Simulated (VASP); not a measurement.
# Zr (P6_3/mmc) in VASP: single point with LDA

Aim: the single point of Zr with LDA.

Program: VASP 6.6.1. These are calculated values, not measurements. Logs are shortened: lines on timing, memory, paths and dates and some standing lists are left out, and cuts for length are marked.

## Step 1: The cell of the first run

It takes space group P6_3/mmc (No. 194, hexagonal). Conventional cell: a = 3.159 Å, b = 3.159 Å, c = 5.030 Å, α = 90.00°, β = 90.00°, γ = 120.00°. Zr (site symmetry -6m2) has 12 Zr at 3.11 to 3.16 Å within 4.1 Å.

## Step 2: Single point, LDA

INCAR reads:

```
SYSTEM = Zr
PREC     = Accurate       ! precision mode
ENCUT    = 500            ! plane-wave cutoff, eV
EDIFF    = 1E-6           ! SCF threshold, eV
ISMEAR   = 1              ! smearing method
SIGMA    = 0.1            ! smearing width, eV
LREAL    = .FALSE.        ! projectors in reciprocal space
LASPH    = .TRUE.         ! aspherical terms in the spheres
NELM     = 120            ! most SCF steps
ALGO     = Normal         ! electronic algorithm
ISIF     = 2              ! what is computed and relaxed
LWAVE    = .FALSE.        ! write WAVECAR
LCHARG   = .FALSE.        ! write CHGCAR
NBANDS   = 19             ! bands
GGA_COMPAT= .FALSE.
```

KPOINTS reads:

```
Automatic mesh
0
G
  6 6 4
  0 0 0
```

POSCAR reads:

```
Zr
1.0
    3.1585501721      0.0000000000      0.0000000000
   -1.5792750861      2.7353846882      0.0000000000
    0.0000000000      0.0000000000      5.0300339286
Zr
2
Direct
    0.3333333333      0.6666666667      0.2500000000
    0.6666666667      0.3333333333      0.7500000000
```

Potentials or basis: VASP PAW LDA potentials, release 64 (Zr_sv).

The run is started by

```console
$ cat potpaw_LDA.64/Zr_sv/POTCAR > POTCAR
$ mpirun -np 1 vasp_std > vasp.out
```

OUTCAR:

```text
SYSTEM = Zr
   PREC = Accurate
   ENCUT = 500
   EDIFF = 1E-6
   ISMEAR = 1
   LREAL = .FALSE.
   LASPH = .TRUE.
   NELM = 120
   ISIF = 2

 ion  position               nearest neighbor table
   1  0.333  0.667  0.250-   2 3.11   2 3.11   2 3.11   2 3.11   2 3.11   2 3.11
   2  0.667  0.333  0.750-   1 3.11   1 3.11   1 3.11   1 3.11   1 3.11   1 3.11

  LATTYP: Found a hexagonal cell.
 ALAT       =     3.1585501721
 C/A-ratio  =     1.5925135440

  Lattice vectors:

 A1 = (   3.1585501721,   0.0000000000,   0.0000000000)
 A2 = (  -1.5792750861,   2.7353846882,   0.0000000000)
 A3 = (   0.0000000000,   0.0000000000,   5.0300339286)

Analysis of symmetry for initial positions (statically):
=====================================================================
 Subroutine PRICEL returns:
 Original cell was already a primitive cell.

 Routine SETGRP: Setting up the symmetry group for a
 hexagonal supercell.

 Subroutine GETGRP returns: Found 24 space group operations
 (whereof 12 operations were pure point group operations)
 out of a pool of 24 trial point group operations.

The static configuration has the point symmetry D_3d.
 The point group associated with its full space group is D_6h.

Analysis of symmetry for dynamics (positions and initial velocities):
=====================================================================
 Subroutine PRICEL returns:
 Original cell was already a primitive cell.

 Routine SETGRP: Setting up the symmetry group for a
 hexagonal supercell.

 Subroutine GETGRP returns: Found 24 space group operations
 (whereof 12 operations were pure point group operations)
 out of a pool of 24 trial point group operations.

The dynamic configuration has the point symmetry D_3d.
 The point group associated with its full space group is D_6h.

 Subroutine INISYM returns: Found 24 space group operations
 (whereof 12 operations are pure point group operations),
 and found     1 'primitive' translations

----------------------------------------------------------------------------------------

                                     Primitive cell

  volume of cell :      43.4587

  direct lattice vectors                    reciprocal lattice vectors
     3.158550172  0.000000000  0.000000000     0.316600955  0.182789646  0.000000000
    -1.579275086  2.735384688  0.000000000     0.000000000  0.365579293  0.000000000
     0.000000000  0.000000000  5.030033929     0.000000000  0.000000000  0.198805816

  length of vectors
     3.158550172  3.158550172  5.030033929     0.365579293  0.365579293  0.198805816

[... 75 lines left out ...]
   NELM   =    120;   NELMIN=  2; NELMDL= -5     # of ELM steps
   EDIFF  = 0.1E-05   stopping-criterion for ELM
   LREAL  =      F    real-space projection
   EDIFFG = 0.1E-04   stopping-criterion for IOM
   NSW    =      0    number of steps for IOM
   IBRION =     -1    ionic relax: 0-MD 1-quasi-New 2-CG
   NFREE  =      0    steps in history (QN), initial steepest desc. (CG)
   ISIF   =      2    stress and relaxation
   ISYM   =      2    0-nonsym 1-usesym 2-fastsym
   POTIM  = 0.5000    time-step for ionic-motion
   TEBEG  =    0.0;   TEEND  =   0.0 temperature during run
   PSTRESS=    0.0 pullay stress
   NELECT =      24.0000    total number of electrons
   NUPDOWN=      -1.0000    fix difference up-down
   EMIN   =  10.00;   EMAX   =-10.00  energy-range for DOS
   EFERMI =   0.00;   METHOD = LEGACY
   ISMEAR =     1;   SIGMA  =   0.10  broadening in eV -4-tet -1-fermi 0-gaus
   EFERMI_NEDOS =   21; number of points for ismear=-14 and -15
   IALGO  =     38    algorithm
   IMIX   =      4    mixing-type and parameters
     AMIX     =   0.40;   BMIX     =  1.00
     AMIX_MAG =   1.60;   BMIX_MAG =  1.00
  volume/ion in A,a.u.               =      21.73       146.64
  Fermi-wavevector in a.u.,A,eV,Ry     =   1.343135  2.538156 24.545054  1.804011
  Thomas-Fermi vector in A             =   2.471233
   LORBIT       =      0    0 simple, 1 ext, 2 COOP (PROOUT), +10 PAW based schemes
   GGA     = CA    functional components
   LHFCALC =     F    Hartree Fock is set to
   AEXX    =    0.0000 exact exchange contribution
   IVDW    =     0    specifies the selected vdW correction
   LEPSILON=     F    determine dielectric tensor
   LRPA    =     F    only Hartree local field effects (RPA)
 non-spin polarized calculation
 Methfessel and Paxton  Order N= 1 SIGMA  =   0.10
  energy-cutoff  :      500.00
  volume of cell :       43.46
 maximum number of plane-waves:      1124
 NGX is ok and might be reduce to    24

 number of electron      23.9999999 magnetization

 Free energy of the ion-electron system (eV)
  ---------------------------------------------------
  ext. energy  EPLUGINS =         0.00000000
  ---------------------------------------------------
  free energy    TOTEN  =       -18.57735292 eV

  energy without entropy =      -18.57440674  energy(sigma->0) =      -18.57637086

 E-fermi :   9.6523     XC(G=0): -11.6117

 val. band max:        9.6301622271   @ k =   0.1667   0.0000   0.0000
 cond. band min:       9.6546079200   @ k =   0.3333   0.3333   0.5000
 fundamental gap:      0.0244456929
 Fermi energy:         9.6523452416

 k-point     1 :       0.0000    0.0000    0.0000
  band No.  band energies     occupation
      1     -38.8548      2.00000
      2     -38.6440      2.00000
      3     -17.6740      2.00000
      4     -16.5676      2.00000
      5     -16.5676      2.00000
      6     -16.4001      2.00000
[... 439 lines left out ...]
      6     -17.0833      2.00000
[... 11 lines left out ...]
     18      14.2964      0.00000
     19      18.3164      0.00000

------------------------ aborting loop because EDIFF is reached ----------------------------------------

  FORCE on cell =-STRESS in cart. coord.  units (eV):
  Direction    XX          YY          ZZ          XY          YZ          ZX
  --------------------------------------------------------------------------------------
  -------------------------------------------------------------------------------------
  Total       -0.0470376     -0.0470376      0.2777131      0.0000000      0.0000000     -0.0000000
  in kB       -1.7341172     -1.7341172     10.2383456      0.0000000      0.0000000     -0.0000000
  external PRESSURE =       2.2567038 kB  Pullay stress =       0.0000000 kB

 VOLUME and BASIS-vectors are now :
 -----------------------------------------------------------------------------
  energy-cutoff  :      500.00
  volume of cell :       43.46
      direct lattice vectors                 reciprocal lattice vectors
     3.158550172  0.000000000  0.000000000     0.316600955  0.182789646  0.000000000
    -1.579275086  2.735384688  0.000000000     0.000000000  0.365579293  0.000000000
     0.000000000  0.000000000  5.030033929     0.000000000  0.000000000  0.198805816

 POSITION                                       TOTAL-FORCE (eV/Angst)
 -----------------------------------------------------------------------------------
     -0.00000      1.82359      1.25751        -0.000000     -0.000000      0.000000
      1.57928      0.91179      3.77253         0.000000      0.000000      0.000000
 -----------------------------------------------------------------------------------
    total drift:                               -0.000000      0.000000     -0.000000

  FREE ENERGIE OF THE ION-ELECTRON SYSTEM (eV)
  ---------------------------------------------------
  free  energy   TOTEN  =       -18.5773529221 eV

  energy  without entropy=      -18.5744067362  energy(sigma->0) =      -18.57637086
```

It took 10 s on 1 thread of Intel Xeon (Emerald Rapids), shared host; peak memory 0.14 GiB.

Results:

```
Free energy            : -18.5774 eV
Pressure               : 0.2 GPa
Band gap on the k mesh : zero (bands 12 and 13 overlap by 0.77 eV)
```

Stress tensor (GPa, compression positive):
```
-0.17  0.00  0.00
 0.00 -0.17  0.00
 0.00  0.00  1.02
```

Caveat: the k points lie up to 0.38 Å⁻¹ apart, too coarse for converged energies and pressures of a metal.

The gap in the log of VASP goes by the Fermi energy; the results here count the filled bands.